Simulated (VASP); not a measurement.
# ZnSe (P1) in VASP: further runs

The runs below take ZnSe through single point, with r2SCAN.

Program: VASP 6.6.1. These are calculated values, not measurements. Logs are shortened: lines on timing, memory, paths and dates and some standing lists are left out, and cuts for length are marked.

## Step 1: The cell of the first run

The typed cell holds 16 atoms: a = 7.559 Å, b = 7.559 Å, c = 6.132 Å, α = 90.00°, β = 90.00°, γ = 120.00°.

## Step 2: Single point, r2SCAN

POSCAR reads:

```
ZnSe
1.0
    7.5593000000      0.0000000000      0.0000000000
   -3.7796500000      6.5465460000      0.0000000000
    0.0000000000      0.0000000000      6.1318660000
Zn Se
8 8
Direct
   -0.0003487512     -0.0005940537      0.0000228315
   -0.0003136011     -0.0005462422      0.4986173866
    0.0001896275      0.5008076014     -0.0000406075
    0.0006987955      0.5003236821      0.5004254822
    0.4996662729     -0.0004171665      0.0012076259
    0.5002713665     -0.0010746125      0.5009016831
    0.5020871178      0.5010025134      0.0019299182
    0.5012562738      0.5008433455      0.5002806650
    0.1663090325      0.3317920626      0.2494126584
    0.3320110369      0.1660680304      0.7487011295
    0.1665628639      0.8345356467      0.2502647644
    0.3322067039      0.6659270400      0.7495295885
    0.6665467370      0.3336056907      0.2493493824
    0.8345184205      0.1687045352      0.7500379167
    0.6669459527      0.8333386797      0.2511185013
    0.8322449766      0.6655445482      0.7494904487
```

INCAR.step1 reads:

```
  PREC = Accurate
  ENCUT = 520
  ISMEAR = -1
  SIGMA = 0.026
  LREAL = Auto
  LASPH = True
  NELM = 100
  NBANDS = 86
  GGA = PE
  ALGO = Normal
  EDIFF = 1E-4
  LWAVE = True
  LCHARG = False
```

INCAR.step2 reads:

```
  PREC = Accurate
  ENCUT = 520
  EDIFF = 1E-6
  ISMEAR = -1
  SIGMA = 0.026
  LREAL = Auto
  LASPH = True
  NELM = 100
  ALGO = Normal
  ISIF = 2
  LWAVE = False
  LCHARG = True
  METAGGA = R2SCAN
  LMIXTAU = True
  LELF = True
  LVHAR = True
  NBANDS = 86
  ISTART = 1
```

KPOINTS reads:

```
regular mesh
0
Gamma
  3 3 2
```

Potentials or basis: VASP PAW PBE potentials, release 64 (Zn, Se).

Started as:

```sh
cat potpaw_PBE.64/Zn/POTCAR potpaw_PBE.64/Se/POTCAR > POTCAR
cp INCAR.step1 INCAR
mpirun -np 1 vasp_std > vasp.out
cp INCAR.step2 INCAR
mpirun -np 1 vasp_std > vasp.out
```

OUTCAR:

```text
PREC = Accurate
   ENCUT = 520
   EDIFF = 1E-6
   ISMEAR = -1
   LREAL = Auto
   LASPH = True
   NELM = 100
   ISIF = 2
   METAGGA = R2SCAN
   ISTART = 1

 ion  position               nearest neighbor table
   1  1.000  0.999  0.000-  11 2.66   9 2.66  10 2.67  15 2.67  16 2.67  14 2.67
   2  1.000  0.999  0.499-  11 2.65  15 2.65   9 2.66  10 2.66  16 2.67  14 2.68
   3  0.000  0.501  1.000-  14 2.66  12 2.66  16 2.67  13 2.67  11 2.67   9 2.67
   4  0.001  0.500  0.500-  12 2.65  14 2.66  16 2.67  11 2.67   9 2.67  13 2.67
   5  0.500  1.000  0.001-  11 2.66  13 2.66  15 2.67  12 2.67  14 2.68  10 2.68
   6  0.500  0.999  0.501-  12 2.66  15 2.66  14 2.67  10 2.67  11 2.67  13 2.68
[... 8 lines left out ...]
  15  0.667  0.833  0.251-   2 2.65   7 2.66   8 2.66   6 2.66   1 2.67   5 2.67
  16  0.832  0.666  0.749-   8 2.65   7 2.66   3 2.67   4 2.67   1 2.67   2 2.67

  LATTYP: Found a hexagonal cell.
 ALAT       =     7.5593000000
 C/A-ratio  =     0.8111684944

  Lattice vectors:

 A1 = (   7.5593000000,   0.0000000000,   0.0000000000)
 A2 = (  -3.7796500000,   6.5465460000,   0.0000000000)
 A3 = (   0.0000000000,   0.0000000000,   6.1318660000)

Analysis of symmetry for initial positions (statically):
=====================================================================
 Subroutine PRICEL returns:
 Original cell was already a primitive cell.

 Routine SETGRP: Setting up the symmetry group for a
 hexagonal supercell.

 Subroutine GETGRP returns: Found  1 space group operations
 (whereof  1 operations were pure point group operations)
 out of a pool of 24 trial point group operations.

The static configuration has the point symmetry C_1 .

Analysis of symmetry for dynamics (positions and initial velocities):
=====================================================================
 Subroutine PRICEL returns:
 Original cell was already a primitive cell.

 Routine SETGRP: Setting up the symmetry group for a
 hexagonal supercell.

 Subroutine GETGRP returns: Found  1 space group operations
 (whereof  1 operations were pure point group operations)
 out of a pool of 24 trial point group operations.

The dynamic configuration has the point symmetry C_1 .

 Subroutine INISYM returns: Found  1 space group operations
 (whereof  1 operations are pure point group operations),
 and found     1 'primitive' translations

----------------------------------------------------------------------------------------

                                     Primitive cell

  volume of cell :     303.4495

  direct lattice vectors                    reciprocal lattice vectors
     7.559300000  0.000000000  0.000000000     0.132287381  0.076376153  0.000000000
    -3.779650000  6.546546000  0.000000000     0.000000000  0.152752306  0.000000000
     0.000000000  0.000000000  6.131866000     0.000000000  0.000000000  0.163082494

  length of vectors
     7.559300000  7.559300143  6.131866000     0.152752309  0.152752306  0.163082494

  position of ions in fractional coordinates (direct lattice)
     0.999651249  0.999405946  0.000022831
     0.999686399  0.999453758  0.498617387
     0.000189627  0.500807601  0.999959393
     0.000698795  0.500323682  0.500425482
     0.499666273  0.999582833  0.001207626
     0.500271367  0.998925388  0.500901683
[... 8 lines left out ...]
     0.666945953  0.833338680  0.251118501
     0.832244977  0.665544548  0.749490449

  ion indices of the primitive-cell ions
   primitive index   ion index
                 1           1
                 2           2
                 3           3
                 4           4
                 5           5
                 6           6
[... 8 lines left out ...]
                15          15
                16          16

----------------------------------------------------------------------------------------

 KPOINTS: regular mesh

Automatic generation of k-mesh.
 Grid dimensions read from file:
 generate k-points for:    3    3    2

 Generating k-lattice:

  Cartesian coordinates                     Fractional coordinates (reciprocal lattice)
     0.044095794  0.025458718  0.000000000     0.333333333  0.000000000  0.000000000
     0.000000000  0.050917435  0.000000000     0.000000000  0.333333333  0.000000000
     0.000000000  0.000000000  0.081541247     0.000000000  0.000000000  0.500000000

  Length of vectors
     0.050917436  0.050917435  0.081541247

  Shift w.r.t. Gamma in fractional coordinates (k-lattice)
     0.000000000  0.000000000  0.000000000

 Subroutine IBZKPT returns following result:
 ===========================================

 Found     10 irreducible k-points:

 Following reciprocal coordinates:
            Coordinates               Weight
  0.000000  0.000000  0.000000      1.000000
  0.333333 -0.000000  0.000000      2.000000
  0.000000  0.333333  0.000000      2.000000
 -0.333333  0.333333  0.000000      2.000000
  0.333333  0.333333  0.000000      2.000000
  0.000000  0.000000  0.500000      1.000000
  0.333333 -0.000000  0.500000      2.000000
  0.000000  0.333333  0.500000      2.000000
 -0.333333  0.333333  0.500000      2.000000
  0.333333  0.333333  0.500000      2.000000
   k-points           NKPTS =     10   k-points in BZ     NKDIM =     10   number of bands    NBANDS=     86
   number of dos      NEDOS =    301   number of ions     NIONS =     16
   total plane-waves  NPLWV = 150528
   dimension x,y,z NGX =    56 NGY =   56 NGZ =   48
   dimension x,y,z NGXF=   112 NGYF=  112 NGZF=   96
   ions per type =               8   8
   NGX,Y,Z   is equivalent  to a cutoff of  12.32, 12.32, 13.01 a.u.
   NGXF,Y,Z  is equivalent  to a cutoff of  24.63, 24.63, 26.03 a.u.
 SYSTEM =  unknown system
   PREC   = accura    normal or accurate (medium, high low for compatibility)
   ISTART =      1    job   : 0-new  1-cont  2-samecut
   ICHARG =      0    charge: 1-file 2-atom 10-const
   ISPIN  =      1    spin polarized calculation?
   LNONCOLLINEAR =      F non collinear calculations
   LSORBIT =      F    spin-orbit coupling
   LASPH  =      T    aspherical Exc in radial PAW
   ENCUT  =  520.0 eV  38.22 Ry    6.18 a.u.  14.06 14.06 11.40*2*pi/ulx,y,z
   NELM   =    100;   NELMIN=  2; NELMDL=  0     # of ELM steps
   EDIFF  = 0.1E-05   stopping-criterion for ELM
   LREAL  =      T    real-space projection
   EDIFFG = 0.1E-04   stopping-criterion for IOM
   NSW    =      0    number of steps for IOM
   IBRION =     -1    ionic relax: 0-MD 1-quasi-New 2-CG
   NFREE  =      0    steps in history (QN), initial steepest desc. (CG)
   ISIF   =      2    stress and relaxation
   ISYM   =      2    0-nonsym 1-usesym 2-fastsym
   POTIM  = 0.5000    time-step for ionic-motion
   TEBEG  =    0.0;   TEEND  =   0.0 temperature during run
   PSTRESS=    0.0 pullay stress
   NELECT =     144.0000    total number of electrons
   NUPDOWN=      -1.0000    fix difference up-down
   EMIN   =  10.00;   EMAX   =-10.00  energy-range for DOS
   EFERMI =   0.00;   METHOD = LEGACY
   ISMEAR =    -1;   SIGMA  =   0.03  broadening in eV -4-tet -1-fermi 0-gaus
   EFERMI_NEDOS =   21; number of points for ismear=-14 and -15
   IALGO  =     38    algorithm
   IMIX   =      4    mixing-type and parameters
     AMIX     =   0.40;   BMIX     =  1.00
     AMIX_MAG =   1.60;   BMIX_MAG =  1.00
  volume/ion in A,a.u.               =      18.97       127.99
  Fermi-wavevector in a.u.,A,eV,Ry     =   1.276929  2.413046 22.184957  1.630548
  Thomas-Fermi vector in A             =   2.409558
   LORBIT       =      0    0 simple, 1 ext, 2 COOP (PROOUT), +10 PAW based schemes
   METAGGA = R2SCAN    functional components
   LHFCALC =     F    Hartree Fock is set to
   AEXX    =    0.0000 exact exchange contribution
   IVDW    =     0    specifies the selected vdW correction
   LEPSILON=     F    determine dielectric tensor
   LRPA    =     F    only Hartree local field effects (RPA)
 non-spin polarized calculation
  energy-cutoff  :      520.00
  volume of cell :      303.45
 maximum number of plane-waves:      8206
   NGX = 29   NGY = 29   NGZ = 23

 number of electron     144.0000105 magnetization

 Free energy of the ion-electron system (eV)
  ---------------------------------------------------
  ext. energy  EPLUGINS =         0.00000000
  ---------------------------------------------------
  free energy    TOTEN  =      -193.87343517 eV

  energy without entropy =     -193.85933704  energy(sigma->0) =     -193.86638610

 E-fermi :   3.0644     XC(G=0): -11.0708

 val. band max:        3.0351970332   @ k =   0.0000   0.3333   0.0000
 cond. band min:       4.1775634986   @ k =   0.0000   0.0000   0.0000
 fundamental gap:      1.1423664654
 Fermi energy:         3.0643667070

 k-point     1 :       0.0000    0.0000    0.0000
  band No.  band energies     occupation
      1     -11.3850      2.00000
      2      -9.9275      2.00000
      3      -9.9217      2.00000
      4      -9.9205      2.00000
      5      -9.9083      2.00000
      6      -9.7464      2.00000
[... 76 lines left out ...]
     83       7.0762      0.00000
     84       8.5041      0.00000

 k-point     2 :       0.3333   -0.0000    0.0000
  band No.  band energies     occupation
      1     -11.1281      2.00000
      2     -10.4757      2.00000
      3     -10.0283      2.00000
      4     -10.0246      2.00000
      5      -9.8163      2.00000
      6      -9.6742      2.00000
[... 685 lines left out ...]
     83       9.0370      0.00000
     84       9.0466      0.00000

 k-point    10 :       0.3333    0.3333    0.5000
  band No.  band energies     occupation
      1     -10.2583      2.00000
      2     -10.2355      2.00000
      3     -10.2298      2.00000
      4     -10.2139      2.00000
      5     -10.2075      2.00000
      6     -10.1884      2.00000
[... 76 lines left out ...]
     83       9.4195      0.00000
     84       9.4271      0.00000
 [bands above 84 left out]

------------------------ aborting loop because EDIFF is reached ----------------------------------------

  FORCE on cell =-STRESS in cart. coord.  units (eV):
  Direction    XX          YY          ZZ          XY          YZ          ZX
  --------------------------------------------------------------------------------------
  -------------------------------------------------------------------------------------
  Total        0.1551219      0.1665665      0.8398992     -0.0092577     -0.0022570      0.0030048
  in kB        0.8190254      0.8794513      4.4345676     -0.0488798     -0.0119165      0.0158651
  external PRESSURE =       2.0443481 kB  Pullay stress =       0.0000000 kB

 VOLUME and BASIS-vectors are now :
 -----------------------------------------------------------------------------
  energy-cutoff  :      520.00
  volume of cell :      303.45
      direct lattice vectors                 reciprocal lattice vectors
     7.559300000  0.000000000  0.000000000     0.132287381  0.076376153  0.000000000
    -3.779650000  6.546546000  0.000000000     0.000000000  0.152752306  0.000000000
     0.000000000  0.000000000  6.131866000     0.000000000  0.000000000  0.163082494

 POSITION                                       TOTAL-FORCE (eV/Angst)
 -----------------------------------------------------------------------------------
      3.77926      6.54266      0.00014         0.002697      0.016695     -0.047527
      3.77934      6.54297      3.05745         0.005261      0.022562      0.054039
     -1.89144      3.27856      6.13162        -0.000280     -0.000209      0.038904
     -1.88577      3.27539      3.06854         0.012880     -0.007091     -0.036799
     -0.00095      6.54382      0.00741        -0.019341      0.024965     -0.036294
      0.00611      6.53951      3.07146        -0.014520      0.019891      0.039715
[... 8 lines left out ...]
      1.89192      5.45549      1.53983        -0.046703      0.006406     -0.040394
      3.77566      4.35702      4.59577        -0.011955      0.060869      0.020539
 -----------------------------------------------------------------------------------
    total drift:                                0.051362      0.004656      0.003120

  FREE ENERGIE OF THE ION-ELECTRON SYSTEM (eV)
  ---------------------------------------------------
  free  energy   TOTEN  =      -193.8734351720 eV

  energy  without entropy=     -193.8593370371  energy(sigma->0) =     -193.86638610
```

It took 16 min on 1 thread of Intel Xeon Platinum 8488C (Sapphire Rapids), shared host; peak memory 0.51 GiB.

What came out:

| Quantity | Value |
| --- | --- |
| Free energy | -193.8734 eV |
| Pressure | 0.2 GPa |
| Largest force | 0.107 eV/Å |
| Band gap on the k mesh | zero (filled and empty bands overlap) |

Forces in eV/Å, atoms in the order of the input:
```
Zn   0.003  0.017 -0.048
Zn   0.005  0.023  0.054
Zn   0.000  0.000  0.039
Zn   0.013 -0.007 -0.037
Zn  -0.019  0.025 -0.036
Zn  -0.015  0.020  0.040
Zn  -0.017 -0.042 -0.039
Zn  -0.013 -0.042  0.020
Se  -0.026  0.089 -0.007
Se   0.048  0.005  0.023
Se   0.037 -0.084 -0.032
Se   0.048  0.048  0.034
Se   0.030 -0.017  0.011
Se  -0.034 -0.101 -0.002
Se  -0.047  0.006 -0.040
Se  -0.012  0.061  0.021
```

Caveat: the k points lie up to 0.51 Å⁻¹ apart; the PAW data sets were made with another functional, which shifts forces and pressure a little.

## Step 3: Single point, r2SCAN

POSCAR reads:

```
ZnSe
1.0
    7.5619990000      0.0000000000      0.0000000000
   -3.7809990000      6.5488830000      0.0000000000
    0.0000000000      0.0000000000      6.1340550000
Zn Se
8 8
Direct
   -0.0005571881     -0.0009879547      0.0001059658
   -0.0006712916     -0.0013745856      0.4972624145
   -0.0000371025      0.5016595960     -0.0003120285
    0.0014632012      0.5006652279      0.5011223408
    0.4994288985     -0.0006379714      0.0023175534
    0.5004323154     -0.0023735345      0.5018575803
    0.5041557941      0.5016826534      0.0036832079
    0.5025798864      0.5017744247      0.5006057168
    0.1660422251      0.3301246945      0.2491498691
    0.3307545413      0.1655360158      0.7474326526
    0.1667371398      0.8358865168      0.2504935153
    0.3311818497      0.6651847346      0.7489906758
    0.6663541059      0.3336927839      0.2486177577
    0.8357641281      0.1709361734      0.7499927862
    0.6673742182      0.8333874647      0.2522639592
    0.8311053533      0.6644820193      0.7490601242
```

INCAR.step1 reads:

```
SYSTEM = ZnSe
ALGO     = Normal         ! electronic algorithm
EDIFF    = 1E-4           ! SCF threshold, eV
ENCUT    = 520            ! plane-wave cutoff, eV
GGA      = PE             ! functional
ISMEAR   = -1             ! smearing method
LASPH    = .TRUE.         ! aspherical terms in the spheres
LCHARG   = .FALSE.        ! write CHGCAR
LREAL    = Auto         
LWAVE    = .TRUE.         ! write WAVECAR
NBANDS   = 86             ! bands
NELM     = 60             ! most SCF steps
PREC     = Accurate       ! precision mode
SIGMA    = 0.026          ! smearing width, eV
```

INCAR.step2 reads:

```
SYSTEM = ZnSe
ALGO     = Normal         ! electronic algorithm
EDIFF    = 1E-6           ! SCF threshold, eV
ENCUT    = 520            ! plane-wave cutoff, eV
ISIF     = 2              ! what is computed and relaxed
ISMEAR   = -1             ! smearing method
ISTART   = 1            
LASPH    = .TRUE.         ! aspherical terms in the spheres
LCHARG   = .FALSE.        ! write CHGCAR
LMIXTAU  = .TRUE.       
LREAL    = Auto         
LWAVE    = .FALSE.        ! write WAVECAR
METAGGA  = R2SCAN         ! meta-GGA
NBANDS   = 86             ! bands
NELM     = 60             ! most SCF steps
PREC     = Accurate       ! precision mode
SIGMA    = 0.026          ! smearing width, eV
```

KPOINTS reads:

```
k-points
0
G
  3 3 2
  0 0 0
```

Potentials or basis: VASP PAW PBE potentials, release 64 (Zn, Se).

Started as:

```sh
cat potpaw_PBE.64/Zn/POTCAR potpaw_PBE.64/Se/POTCAR > POTCAR
cp INCAR.step1 INCAR
mpirun -np 1 vasp_std > vasp.out
cp INCAR.step2 INCAR
mpirun -np 1 vasp_std > vasp.out
```

Wall time 16 min (1 thread of Intel Xeon Platinum 8488C (Sapphire Rapids), shared host); peak memory 0.49 GiB.

The run converged. Its results:

| Quantity | Value |
| --- | --- |
| Free energy | -193.8613 eV |
| Pressure | 0.1 GPa |
| Largest force | 0.217 eV/Å |
| Band gap on the k mesh | zero (filled and empty bands overlap) |

Forces in eV/Å, atoms in the order of the input:
```
Zn   0.010  0.041 -0.090
Zn   0.016  0.059  0.118
Zn   0.006 -0.008  0.091
Zn   0.026 -0.017 -0.086
Zn  -0.031  0.055 -0.074
Zn  -0.039  0.055  0.065
Zn  -0.061 -0.095 -0.071
Zn  -0.034 -0.095  0.030
Se  -0.059  0.182 -0.024
Se   0.097 -0.001  0.045
Se   0.074 -0.179 -0.063
Se   0.093  0.094  0.068
Se   0.059 -0.018  0.023
Se  -0.060 -0.208  0.003
Se  -0.082  0.014 -0.073
Se  -0.014  0.122  0.039
```

Stress tensor (GPa, compression positive):
```
-0.01 -0.02  0.01
-0.02  0.00  0.00
 0.01  0.00  0.36
```

Levels at points of the mesh, in eV from the Fermi level:
```csv
k point,band 69,band 70,band 71,band 72,band 73,band 74,band 75,band 76
"(0.00, 0.00, 0.00)",-0.21,-0.18,-0.18,-0.18,1.10,2.31,2.33,2.36
"(0.00, 0.00, 0.50)",-0.42,-0.41,-0.40,-0.37,1.82,1.83,1.87,1.89
```

Caveat: the k points lie up to 0.51 Å⁻¹ apart; the PAW data sets were made with another functional, which shifts forces and pressure a little.
